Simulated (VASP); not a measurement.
# BaZrO3 (Pm-3m) in VASP: single point with r2SCAN

Aim: the single point of BaZrO3 with r2SCAN.

All numbers are computed with VASP 6.6.1; they aren't measurements. Logs are shortened: lines on timing, memory, paths and dates and some standing lists are left out, and cuts for length are marked.

## 1. The cell of the first run

It takes space group Pm-3m (No. 221, cubic). Conventional cell: a = 4.181 Å, b = 4.181 Å, c = 4.181 Å, α = 90.00°, β = 90.00°, γ = 90.00°. Within 3.9 Å of Ba (site symmetry m-3m) lie 12 O at 2.96 Å and 8 Zr at 3.62 Å. Zr (site symmetry m-3m) has 6 O at 2.09 Å within 2.8 Å. O (site symmetry 4/mmm) has 2 Zr at 2.09 Å within 2.8 Å.

## 2. Single point, r2SCAN

Input file POSCAR:

```
BaZrO3
1.0
    4.1807189696      0.0000000000      0.0000000000
    0.0000000000      4.1807189696      0.0000000000
    0.0000000000      0.0000000000      4.1807189696
Ba Zr O
1 1 3
Direct
    0.0000000000      0.0000000000      0.0000000000
    0.5000000000      0.5000000000      0.5000000000
    0.5000000000      0.5000000000      0.0000000000
    0.0000000000      0.5000000000      0.5000000000
    0.5000000000      0.0000000000      0.5000000000
```

Input file INCAR.step1:

```
ALGO = Normal ; EDIFF = 1E-5
ENCUT = 660 ; GGA = PE
GGA_COMPAT = False ; ISMEAR = 0
LASPH = True ; LCHARG = False
LREAL = False ; LWAVE = True
NBANDS = 28 ; NELM = 120
PREC = Accurate ; SIGMA = 0.02
```

Input file INCAR.step2:

```
ALGO = Normal ; EDIFF = 1E-6
ENCUT = 660 ; GGA_COMPAT = False
ISIF = 2 ; ISMEAR = 0
ISTART = 1 ; LASPH = True
LCHARG = False ; LMIXTAU = True
LREAL = False ; LWAVE = False
METAGGA = R2SCAN ; NBANDS = 28
NELM = 120 ; PREC = Accurate
SIGMA = 0.02
```

Input file KPOINTS:

```
k-points
0
Gamma
  6 6 6
```

Potentials or basis: VASP PAW PBE potentials, release 64 (Ba_sv, Zr_sv, O).

Launch:

```console
cat potpaw_PBE.64/Ba_sv/POTCAR potpaw_PBE.64/Zr_sv/POTCAR potpaw_PBE.64/O/POTCAR > POTCAR
cp INCAR.step1 INCAR
mpirun -np 1 vasp_std > vasp.out
cp INCAR.step2 INCAR
mpirun -np 1 vasp_std > vasp.out
```

OUTCAR:

```text
EDIFF = 1E-6
   ENCUT = 660
   ISIF = 2
   ISMEAR = 0
   ISTART = 1
   LASPH = True
   LREAL = False
   METAGGA = R2SCAN
   NELM = 120
   PREC = Accurate

 ion  position               nearest neighbor table
   1  0.000  0.000  0.000-   3 2.96   4 2.96   5 2.96   4 2.96   5 2.96   3 2.96   4 2.96   4 2.96
                             3 2.96   5 2.96   5 2.96   3 2.96   2 3.62   2 3.62   2 3.62   2 3.62
   2  0.500  0.500  0.500-   3 2.09   4 2.09   5 2.09   3 2.09   5 2.09   4 2.09   1 3.62   1 3.62
                             1 3.62   1 3.62   1 3.62   1 3.62   1 3.62   1 3.62
   3  0.500  0.500  0.000-   2 2.09   2 2.09   1 2.96   1 2.96   1 2.96   1 2.96
   4  0.000  0.500  0.500-   2 2.09   2 2.09   1 2.96   1 2.96   1 2.96   1 2.96
   5  0.500  0.000  0.500-   2 2.09   2 2.09   1 2.96   1 2.96   1 2.96   1 2.96

  LATTYP: Found a simple cubic cell.
 ALAT       =     4.1807189696

  Lattice vectors:

 A1 = (   4.1807189696,   0.0000000000,   0.0000000000)
 A2 = (   0.0000000000,   4.1807189696,   0.0000000000)
 A3 = (   0.0000000000,   0.0000000000,   4.1807189696)

Analysis of symmetry for initial positions (statically):
=====================================================================
 Subroutine PRICEL returns:
 Original cell was already a primitive cell.

 Routine SETGRP: Setting up the symmetry group for a
 simple cubic supercell.

 Subroutine GETGRP returns: Found 48 space group operations
 (whereof 48 operations were pure point group operations)
 out of a pool of 48 trial point group operations.

The static configuration has the point symmetry O_h .

Analysis of symmetry for dynamics (positions and initial velocities):
=====================================================================
 Subroutine PRICEL returns:
 Original cell was already a primitive cell.

 Routine SETGRP: Setting up the symmetry group for a
 simple cubic supercell.

 Subroutine GETGRP returns: Found 48 space group operations
 (whereof 48 operations were pure point group operations)
 out of a pool of 48 trial point group operations.

The dynamic configuration has the point symmetry O_h .

 Subroutine INISYM returns: Found 48 space group operations
 (whereof 48 operations are pure point group operations),
 and found     1 'primitive' translations

----------------------------------------------------------------------------------------

                                     Primitive cell

  volume of cell :      73.0723

  direct lattice vectors                    reciprocal lattice vectors
     4.180718970  0.000000000  0.000000000     0.239193308  0.000000000  0.000000000
     0.000000000  4.180718970  0.000000000     0.000000000  0.239193308  0.000000000
     0.000000000  0.000000000  4.180718970     0.000000000  0.000000000  0.239193308

  length of vectors
     4.180718970  4.180718970  4.180718970     0.239193308  0.239193308  0.239193308

  position of ions in fractional coordinates (direct lattice)
     0.000000000  0.000000000  0.000000000
     0.500000000  0.500000000  0.500000000
     0.500000000  0.500000000  0.000000000
     0.000000000  0.500000000  0.500000000
     0.500000000  0.000000000  0.500000000

  ion indices of the primitive-cell ions
   primitive index   ion index
                 1           1
                 2           2
                 3           3
                 4           4
                 5           5

----------------------------------------------------------------------------------------

 KPOINTS: k-points

Automatic generation of k-mesh.
 Grid dimensions read from file:
 generate k-points for:    6    6    6

 Generating k-lattice:

  Cartesian coordinates                     Fractional coordinates (reciprocal lattice)
     0.039865551  0.000000000  0.000000000     0.166666667  0.000000000  0.000000000
     0.000000000  0.039865551  0.000000000     0.000000000  0.166666667  0.000000000
     0.000000000  0.000000000  0.039865551     0.000000000  0.000000000  0.166666667

  Length of vectors
     0.039865551  0.039865551  0.039865551

  Shift w.r.t. Gamma in fractional coordinates (k-lattice)
     0.000000000  0.000000000  0.000000000

 Subroutine IBZKPT returns following result:
 ===========================================

 Found     20 irreducible k-points:

 Following reciprocal coordinates:
            Coordinates               Weight
  0.000000  0.000000  0.000000      1.000000
  0.166667  0.000000  0.000000      6.000000
  0.333333  0.000000  0.000000      6.000000
  0.500000  0.000000  0.000000      3.000000
  0.166667  0.166667  0.000000     12.000000
  0.333333  0.166667  0.000000     24.000000
[... 12 lines left out ...]
  0.500000  0.500000  0.333333      6.000000
  0.500000  0.500000  0.500000      1.000000
   k-points           NKPTS =     20   k-points in BZ     NKDIM =     20   number of bands    NBANDS=     28
   number of dos      NEDOS =    301   number of ions     NIONS =      5
   total plane-waves  NPLWV =  46656
   dimension x,y,z NGX =    36 NGY =   36 NGZ =   36
   dimension x,y,z NGXF=    72 NGYF=   72 NGZF=   72
   ions per type =               1   1   3
   NGX,Y,Z   is equivalent  to a cutoff of  14.32, 14.32, 14.32 a.u.
   NGXF,Y,Z  is equivalent  to a cutoff of  28.63, 28.63, 28.63 a.u.
 SYSTEM =  unknown system
   PREC   = accura    normal or accurate (medium, high low for compatibility)
   ISTART =      1    job   : 0-new  1-cont  2-samecut
   ICHARG =      0    charge: 1-file 2-atom 10-const
   ISPIN  =      1    spin polarized calculation?
   LNONCOLLINEAR =      F non collinear calculations
   LSORBIT =      F    spin-orbit coupling
   LASPH  =      T    aspherical Exc in radial PAW
   ENCUT  =  660.0 eV  48.51 Ry    6.96 a.u.   8.76  8.76  8.76*2*pi/ulx,y,z
   NELM   =    120;   NELMIN=  2; NELMDL=  0     # of ELM steps
   EDIFF  = 0.1E-05   stopping-criterion for ELM
   LREAL  =      F    real-space projection
   EDIFFG = 0.1E-04   stopping-criterion for IOM
   NSW    =      0    number of steps for IOM
   IBRION =     -1    ionic relax: 0-MD 1-quasi-New 2-CG
   NFREE  =      0    steps in history (QN), initial steepest desc. (CG)
   ISIF   =      2    stress and relaxation
   ISYM   =      2    0-nonsym 1-usesym 2-fastsym
   POTIM  = 0.5000    time-step for ionic-motion
   TEBEG  =    0.0;   TEEND  =   0.0 temperature during run
   PSTRESS=    0.0 pullay stress
   NELECT =      40.0000    total number of electrons
   NUPDOWN=      -1.0000    fix difference up-down
   EMIN   =  10.00;   EMAX   =-10.00  energy-range for DOS
   EFERMI =   0.00;   METHOD = LEGACY
   ISMEAR =     0;   SIGMA  =   0.02  broadening in eV -4-tet -1-fermi 0-gaus
   EFERMI_NEDOS =   21; number of points for ismear=-14 and -15
   IALGO  =     38    algorithm
   IMIX   =      4    mixing-type and parameters
     AMIX     =   0.40;   BMIX     =  1.00
     AMIX_MAG =   1.60;   BMIX_MAG =  1.00
  volume/ion in A,a.u.               =      14.61        98.62
  Fermi-wavevector in a.u.,A,eV,Ry     =   1.339195  2.530712 24.401281  1.793444
  Thomas-Fermi vector in A             =   2.467606
   LORBIT       =      0    0 simple, 1 ext, 2 COOP (PROOUT), +10 PAW based schemes
   METAGGA = R2SCAN    functional components
   LHFCALC =     F    Hartree Fock is set to
   AEXX    =    0.0000 exact exchange contribution
   IVDW    =     0    specifies the selected vdW correction
   LEPSILON=     F    determine dielectric tensor
   LRPA    =     F    only Hartree local field effects (RPA)
 non-spin polarized calculation
 Gauss-broadening in eV      SIGMA  =   0.02
  energy-cutoff  :      660.00
  volume of cell :       73.07
 maximum number of plane-waves:      2832
 NGX is ok and might be reduce to    36
   NGX = 17   NGY = 17   NGZ = 17

 number of electron      40.0000005 magnetization

 Free energy of the ion-electron system (eV)
  ---------------------------------------------------
  ext. energy  EPLUGINS =         0.00000000
  ---------------------------------------------------
  free energy    TOTEN  =       -85.09881337 eV

  energy without entropy =      -85.09881337  energy(sigma->0) =      -85.09881337

 E-fermi :   3.6479     XC(G=0): -11.4307

 val. band max:        3.5359395777   @ k =   0.5000   0.5000   0.5000
 cond. band min:       7.2607113325   @ k =   0.0000   0.0000   0.0000
 fundamental gap:      3.7247717548
 Fermi energy:         3.6478719178

 k-point     1 :       0.0000    0.0000    0.0000
  band No.  band energies     occupation
      1     -44.9223      2.00000
      2     -22.4356      2.00000
      3     -22.3763      2.00000
      4     -22.3763      2.00000
      5     -22.3763      2.00000
      6     -13.8172      2.00000
[... 20 lines left out ...]
     27      11.5985      0.00000
     28      11.5985      0.00000

 k-point     2 :       0.1667    0.0000    0.0000
  band No.  band energies     occupation
      1     -44.9213      2.00000
      2     -22.5632      2.00000
      3     -22.3745      2.00000
      4     -22.3745      2.00000
      5     -22.3086      2.00000
      6     -13.8268      2.00000
[... 20 lines left out ...]
     27      11.6004      0.00000
     28      12.4010      0.00000

 k-point     3 :       0.3333    0.0000    0.0000
  band No.  band energies     occupation
      1     -44.9193      2.00000
      2     -22.7307      2.00000
      3     -22.3708      2.00000
      4     -22.3708      2.00000
      5     -22.2536      2.00000
      6     -13.9344      2.00000
[... 20 lines left out ...]
     27      11.8149      0.00000
     28      12.2796      0.00000

 k-point     4 :       0.5000    0.0000    0.0000
  band No.  band energies     occupation
      1     -44.9183      2.00000
      2     -22.8045      2.00000
      3     -22.3689      2.00000
      4     -22.3689      2.00000
      5     -22.2326      2.00000
      6     -13.9936      2.00000
[... 20 lines left out ...]
     27      11.5870      0.00000
     28      12.7912      0.00000

 k-point     5 :       0.1667    0.1667    0.0000
  band No.  band energies     occupation
      1     -44.9203      2.00000
      2     -22.5841      2.00000
      3     -22.4525      2.00000
      4     -22.3727      2.00000
      5     -22.2706      2.00000
      6     -13.7775      2.00000
[... 20 lines left out ...]
     27      12.0744      0.00000
     28      12.3507      0.00000

 k-point     6 :       0.3333    0.1667    0.0000
  band No.  band energies     occupation
      1     -44.9183      2.00000
      2     -22.7065      2.00000
      3     -22.4614      2.00000
      4     -22.3691      2.00000
      5     -22.2538      2.00000
      6     -13.8226      2.00000
[... 339 lines left out ...]
      5     -22.2939      2.00000
      6     -12.9964      2.00000
[... 20 lines left out ...]
     27      12.4850      0.00000
     28      12.4850      0.00000

 k-point    18 :       0.5000    0.3333    0.3333
  band No.  band energies     occupation
      1     -44.9124      2.00000
      2     -22.6727      2.00000
      3     -22.5908      2.00000
      4     -22.5886      2.00000
      5     -22.3027      2.00000
      6     -12.9440      2.00000
[... 20 lines left out ...]
     27      12.4439      0.00000
     28      13.1430      0.00000

 k-point    19 :       0.5000    0.5000    0.3333
  band No.  band energies     occupation
      1     -44.9114      2.00000
      2     -22.6602      2.00000
      3     -22.6602      2.00000
      4     -22.5873      2.00000
      5     -22.3038      2.00000
      6     -12.8581      2.00000
[... 20 lines left out ...]
     27      12.7118      0.00000
     28      13.4608      0.00000

 k-point    20 :       0.5000    0.5000    0.5000
  band No.  band energies     occupation
      1     -44.9104      2.00000
      2     -22.6576      2.00000
      3     -22.6576      2.00000
      4     -22.6576      2.00000
      5     -22.2943      2.00000
      6     -12.5563      2.00000
[... 20 lines left out ...]
     27      13.3344      0.00000
     28      13.3344      0.00000

------------------------ aborting loop because EDIFF is reached ----------------------------------------

  FORCE on cell =-STRESS in cart. coord.  units (eV):
  Direction    XX          YY          ZZ          XY          YZ          ZX
  --------------------------------------------------------------------------------------
  -------------------------------------------------------------------------------------
  Total        1.7563834      1.7563834      1.7563834     -0.0000000     -0.0000000     -0.0000000
  in kB       38.5103068     38.5103068     38.5103068     -0.0000000     -0.0000000     -0.0000000
  external PRESSURE =      38.5103068 kB  Pullay stress =       0.0000000 kB

 VOLUME and BASIS-vectors are now :
 -----------------------------------------------------------------------------
  energy-cutoff  :      660.00
  volume of cell :       73.07
      direct lattice vectors                 reciprocal lattice vectors
     4.180718970  0.000000000  0.000000000     0.239193308  0.000000000  0.000000000
     0.000000000  4.180718970  0.000000000     0.000000000  0.239193308  0.000000000
     0.000000000  0.000000000  4.180718970     0.000000000  0.000000000  0.239193308

 POSITION                                       TOTAL-FORCE (eV/Angst)
 -----------------------------------------------------------------------------------
      0.00000      0.00000      0.00000         0.000000      0.000000      0.000000
      2.09036      2.09036      2.09036         0.000000      0.000000      0.000000
      2.09036      2.09036      0.00000         0.000000      0.000000      0.000000
      0.00000      2.09036      2.09036         0.000000      0.000000      0.000000
      2.09036      0.00000      2.09036         0.000000      0.000000      0.000000
 -----------------------------------------------------------------------------------
    total drift:                                0.000000      0.000000      0.000000

  FREE ENERGIE OF THE ION-ELECTRON SYSTEM (eV)
  ---------------------------------------------------
  free  energy   TOTEN  =       -85.0988133723 eV

  energy  without entropy=      -85.0988133723  energy(sigma->0) =      -85.09881337
```

Wall time 3.7 min (1 thread of AMD EPYC 7R43 (Zen 3), shared host); peak memory 0.22 GiB.

Results:

| Item | Value |
| --- | --- |
| Free energy | -85.0988 eV |
| Pressure | 3.9 GPa |
| Band gap on the k mesh | 3.72 eV (least direct gap 3.96 eV) |

Caveat: the cell stands under pressure; the PAW data sets were made with another functional, which shifts forces and pressure a little; spin-orbit coupling is left out, which moves the levels of the heavy elements. A k mesh can miss the band edges.
